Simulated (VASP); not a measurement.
# LiF (Fm-3m) in VASP: a series of runs, part 2 of 2

VASP 6.6.1. Earlier steps stand in the parts before.

## 3. Relaxation of cell and atoms, r2SCAN, target pressure 15 GPa, at which the enthalpy is minimised

Input file POSCAR:

```
LiF
1.0
    0.0000000000      1.9948989856      1.9948989856
    1.9948989856      0.0000000000      1.9948989856
    1.9948989856      1.9948989856      0.0000000000
Li F
1 1
Direct
    0.0000000000      0.0000000000      0.0000000000
    0.5000000000      0.5000000000      0.5000000000
```

Input file INCAR.step1:

```
SYSTEM = LiF
ALGO     = Normal         ! electronic algorithm
EDIFF    = 1E-4           ! SCF threshold, eV
ENCUT    = 600            ! plane-wave cutoff, eV
GGA      = PE             ! functional
ISMEAR   = 0              ! smearing method
LASPH    = .TRUE.         ! aspherical terms in the spheres
LCHARG   = .FALSE.        ! write CHGCAR
LREAL    = .FALSE.        ! projectors in reciprocal space
LWAVE    = .TRUE.         ! write WAVECAR
NELM     = 100            ! most SCF steps
PREC     = Accurate       ! precision mode
SIGMA    = 0.01           ! smearing width, eV
```

Input file INCAR.step2:

```
SYSTEM = LiF
ALGO     = Normal         ! electronic algorithm
EDIFF    = 1E-6           ! SCF threshold, eV
EDIFFG   = -0.002         ! ionic threshold
ENCUT    = 600            ! plane-wave cutoff, eV
IBRION   = 2              ! ionic algorithm
ISIF     = 3              ! what is computed and relaxed
ISMEAR   = 0              ! smearing method
ISTART   = 1            
LASPH    = .TRUE.         ! aspherical terms in the spheres
LCHARG   = .FALSE.        ! write CHGCAR
LMIXTAU  = .TRUE.       
LREAL    = .FALSE.        ! projectors in reciprocal space
LWAVE    = .FALSE.        ! write WAVECAR
METAGGA  = R2SCAN         ! meta-GGA
NELM     = 100            ! most SCF steps
NSW      = 100            ! ionic steps
PREC     = Accurate       ! precision mode
PSTRESS  = 150.0        
SIGMA    = 0.01           ! smearing width, eV
```

Input file KPOINTS:

```
k-points
0
G
  10 10 10
  0 0 0
```

Potentials or basis: VASP PAW PBE potentials, release 64 (Li_sv, F).

Run with:

```console
cat potpaw_PBE.64/Li_sv/POTCAR potpaw_PBE.64/F/POTCAR > POTCAR
cp INCAR.step1 INCAR
mpirun -np 1 vasp_std > vasp.out
cp INCAR.step2 INCAR
mpirun -np 1 vasp_std > vasp.out
```

OUTCAR:

```text
SYSTEM = LiF
   EDIFF = 1E-6
   EDIFFG = -0.002
   ENCUT = 600
   IBRION = 2
   ISIF = 3
   ISMEAR = 0
   ISTART = 1
   LASPH = .TRUE.
   LREAL = .FALSE.
   METAGGA = R2SCAN
   NELM = 100
   NSW = 100
   PREC = Accurate
   PSTRESS = 150.0

 ion  position               nearest neighbor table
   1  0.000  0.000  0.000-   2 1.99   2 1.99   2 1.99   2 1.99   2 1.99   2 1.99
   2  0.500  0.500  0.500-   1 1.99   1 1.99   1 1.99   1 1.99   1 1.99   1 1.99

  LATTYP: Found a face centered cubic cell.
 ALAT       =     3.9897979712

  Lattice vectors:

 A1 = (   0.0000000000,   1.9948989856,   1.9948989856)
 A2 = (   1.9948989856,   0.0000000000,   1.9948989856)
 A3 = (   1.9948989856,   1.9948989856,   0.0000000000)

Analysis of symmetry for initial positions (statically):
=====================================================================
 Subroutine PRICEL returns:
 Original cell was already a primitive cell.

 Routine SETGRP: Setting up the symmetry group for a
 face centered cubic supercell.

 Subroutine GETGRP returns: Found 48 space group operations
 (whereof 48 operations were pure point group operations)
 out of a pool of 48 trial point group operations.

The static configuration has the point symmetry O_h .

Analysis of symmetry for dynamics (positions and initial velocities):
=====================================================================
 Subroutine PRICEL returns:
 Original cell was already a primitive cell.

 Routine SETGRP: Setting up the symmetry group for a
 face centered cubic supercell.

 Subroutine GETGRP returns: Found 48 space group operations
 (whereof 48 operations were pure point group operations)
 out of a pool of 48 trial point group operations.

The dynamic configuration has the point symmetry O_h .

 Subroutine INISYM returns: Found 48 space group operations
 (whereof 48 operations are pure point group operations),
 and found     1 'primitive' translations

----------------------------------------------------------------------------------------

                                     Primitive cell

  volume of cell :      15.8779

  direct lattice vectors                    reciprocal lattice vectors
     0.000000000  1.994898986  1.994898986    -0.250639257  0.250639257  0.250639257
     1.994898986  0.000000000  1.994898986     0.250639257 -0.250639257  0.250639257
     1.994898986  1.994898986  0.000000000     0.250639257  0.250639257 -0.250639257

  length of vectors
     2.821213201  2.821213201  2.821213201     0.434119928  0.434119928  0.434119928

  position of ions in fractional coordinates (direct lattice)
     0.000000000  0.000000000  0.000000000
     0.500000000  0.500000000  0.500000000

  ion indices of the primitive-cell ions
   primitive index   ion index
                 1           1
                 2           2

----------------------------------------------------------------------------------------

 KPOINTS: k-points

Automatic generation of k-mesh.
 Grid dimensions read from file:
 generate k-points for:   10   10   10

 Generating k-lattice:
[... 45 lines left out ...]
   number of dos      NEDOS =    301   number of ions     NIONS =      2
   total plane-waves  NPLWV =  13824
   dimension x,y,z NGX =    24 NGY =   24 NGZ =   24
   dimension x,y,z NGXF=    48 NGYF=   48 NGZF=   48
   ions per type =               1   1
   NGX,Y,Z   is equivalent  to a cutoff of  14.14, 14.14, 14.14 a.u.
   NGXF,Y,Z  is equivalent  to a cutoff of  28.29, 28.29, 28.29 a.u.
 SYSTEM =  LiF
   PREC   = accura    normal or accurate (medium, high low for compatibility)
   ISTART =      1    job   : 0-new  1-cont  2-samecut
   ICHARG =      0    charge: 1-file 2-atom 10-const
   ISPIN  =      1    spin polarized calculation?
   LNONCOLLINEAR =      F non collinear calculations
   LSORBIT =      F    spin-orbit coupling
   LASPH  =      T    aspherical Exc in radial PAW
   ENCUT  =  600.0 eV  44.10 Ry    6.64 a.u.   5.63  5.63  5.63*2*pi/ulx,y,z
   NELM   =    100;   NELMIN=  2; NELMDL=  0     # of ELM steps
   EDIFF  = 0.1E-05   stopping-criterion for ELM
   LREAL  =      F    real-space projection
   EDIFFG = -.2E-02   stopping-criterion for IOM
   NSW    =    100    number of steps for IOM
   IBRION =      2    ionic relax: 0-MD 1-quasi-New 2-CG
   NFREE  =      1    steps in history (QN), initial steepest desc. (CG)
   ISIF   =      3    stress and relaxation
   ISYM   =      2    0-nonsym 1-usesym 2-fastsym
   POTIM  = 0.5000    time-step for ionic-motion
   TEBEG  =    0.0;   TEEND  =   0.0 temperature during run
   PSTRESS=  150.0 pullay stress
   NELECT =      10.0000    total number of electrons
   NUPDOWN=      -1.0000    fix difference up-down
   EMIN   =  10.00;   EMAX   =-10.00  energy-range for DOS
   EFERMI =   0.00;   METHOD = LEGACY
   ISMEAR =     0;   SIGMA  =   0.01  broadening in eV -4-tet -1-fermi 0-gaus
   EFERMI_NEDOS =   21; number of points for ismear=-14 and -15
   IALGO  =     38    algorithm
   IMIX   =      4    mixing-type and parameters
     AMIX     =   0.40;   BMIX     =  1.00
     AMIX_MAG =   1.60;   BMIX_MAG =  1.00
  volume/ion in A,a.u.               =       7.94        53.57
  Fermi-wavevector in a.u.,A,eV,Ry     =   1.403279  2.651812 26.792470  1.969191
  Thomas-Fermi vector in A             =   2.525956
   LORBIT       =      0    0 simple, 1 ext, 2 COOP (PROOUT), +10 PAW based schemes
   METAGGA = R2SCAN    functional components
   LHFCALC =     F    Hartree Fock is set to
   AEXX    =    0.0000 exact exchange contribution
   IVDW    =     0    specifies the selected vdW correction
   LEPSILON=     F    determine dielectric tensor
   LRPA    =     F    only Hartree local field effects (RPA)
 conjugate gradient relaxation of ions
 non-spin polarized calculation
 Gauss-broadening in eV      SIGMA  =   0.01
  energy-cutoff  :      600.00
  volume of cell :       15.88
 maximum number of plane-waves:       544
   NGX = 11   NGY = 11   NGZ = 11

--------------------------------------- Ionic step        1  -------------------------------------------

 number of electron       9.9999997 magnetization

 Free energy of the ion-electron system (eV)
  ---------------------------------------------------
  ext. energy  EPLUGINS =         0.00000000
  ---------------------------------------------------
  free energy    TOTEN  =       -11.90790280 eV

  energy without entropy =      -11.90790280  energy(sigma->0) =      -11.90790280

------------------------ aborting loop because EDIFF is reached ----------------------------------------

  FORCE on cell =-STRESS in cart. coord.  units (eV):
  Direction    XX          YY          ZZ          XY          YZ          ZX
  --------------------------------------------------------------------------------------
  -------------------------------------------------------------------------------------
  Total       -0.1024149     -0.1024149     -0.1024149     -0.0000000      0.0000000      0.0000000
  in kB      -10.3342966    -10.3342966    -10.3342966     -0.0000000      0.0000000      0.0000000
  external PRESSURE =    -160.3342966 kB  Pullay stress =     150.0000000 kB
[... 101 lines left out ...]
--------------------------------------- Ionic step        4  -------------------------------------------

 number of electron       9.9999996 magnetization

 Free energy of the ion-electron system (eV)
  ---------------------------------------------------
  ext. energy  EPLUGINS =         0.00000000
  ---------------------------------------------------
  free energy    TOTEN  =       -11.81842292 eV

  energy without entropy =      -11.81842292  energy(sigma->0) =      -11.81842292

 E-fermi :  -0.3599     XC(G=0): -11.5447

 val. band max:       -0.4282110393   @ k =   0.0000   0.0000   0.0000
 cond. band min:      11.6764018566   @ k =   0.0000   0.0000   0.0000
 fundamental gap:     12.1046128960
 Fermi energy:        -0.3599284432

 k-point     1 :       0.0000    0.0000    0.0000
  band No.  band energies     occupation
      1     -42.1170      2.00000
      2     -22.0764      2.00000
      3      -0.4282      2.00000
      4      -0.4282      2.00000
      5      -0.4282      2.00000
      6      11.6764      0.00000
      7      26.9600      0.00000
      8      26.9600      0.00000
      9      26.9600      0.00000
[... 265 lines left out ...]
 k-point    24 :       0.4000    0.3000    0.0000
  band No.  band energies     occupation
      1     -41.9897      2.00000
      2     -21.3676      2.00000
      3      -3.3612      2.00000
      4      -1.5790      2.00000
      5      -1.4370      2.00000
      6      15.7555      0.00000
      7      18.6337      0.00000
      8      21.7496      0.00000
      9      23.5697      0.00000

 [... further k-points ...]

------------------------ aborting loop because EDIFF is reached ----------------------------------------

  FORCE on cell =-STRESS in cart. coord.  units (eV):
  Direction    XX          YY          ZZ          XY          YZ          ZX
  --------------------------------------------------------------------------------------
  -------------------------------------------------------------------------------------
  Total        1.2756168      1.2756168      1.2756168      0.0000000      0.0000000      0.0000000
  in kB      150.1599674    150.1599674    150.1599674      0.0000000      0.0000000      0.0000000
  external PRESSURE =       0.1599674 kB  Pullay stress =     150.0000000 kB
[... 21 lines left out ...]
  energy  without entropy=      -11.8184229187  energy(sigma->0) =      -11.81842292

  enthalpy is  TOTEN    =       -10.5441650207 eV   P V=        1.2742578980

 reached required accuracy - stopping structural energy minimisation
```

It took 88 s on 1 thread of Intel Xeon 6975P-C, shared host; peak memory 0.14 GiB.

Results:

| Property | Result |
| --- | --- |
| Free energy | -11.8184 eV |
| Relaxed volume | 6.81 Å³/atom |
| Relaxed cell | a = 2.680 Å, b = 2.680 Å, c = 2.680 Å, α = 60.00°, β = 60.00°, γ = 60.00° |
| Space group after relaxing (to 0.1 Å) | Fm-3m (No. 225) |
| Energy change on relaxing (the run minimises the enthalpy) | +44.7 meV/atom |
| Ionic steps | 4 |
| Pressure after relaxing | 15.0 GPa |
| Band gap on the k mesh | 12.10 eV |

Step by step:
| step | energy change (eV) | largest force (eV/Å) | pressure (GPa) | volume (Å³) |
| --- | --- | --- | --- | --- |
| 1 | 0.0000 | 0.0000 | -1.03 | 15.88 |
| 2 | 0.0471 | 0.0000 | 10.59 | 14.12 |
| 3 | 0.0838 | 0.0000 | 14.47 | 13.67 |
| 4 | 0.0895 | 0.0000 | 15.02 | 13.61 |

Final structure:
```cif
data_structure
_symmetry_space_group_name_H-M 'P 1'
_symmetry_Int_Tables_number 1
_cell_length_a 2.6800
_cell_length_b 2.6800
_cell_length_c 2.6800
_cell_angle_alpha 60.000
_cell_angle_beta 60.000
_cell_angle_gamma 60.000
_cell_volume 13.61
loop_
_atom_site_label
_atom_site_type_symbol
_atom_site_fract_x
_atom_site_fract_y
_atom_site_fract_z
_atom_site_occupancy
Li1 Li 0.00000 0.00000 0.00000 1
F1 F 0.50000 0.50000 0.50000 1
```

Caveat: the cutoff is under 1.25 times the usual one of these potentials, so pressure, stress and relaxed cells hold a basis-set (Pulay) error; the cell is relaxed towards a set pressure, so the run minimises the enthalpy, not the energy; the PAW data sets were made with another functional, which shifts forces and pressure a little.
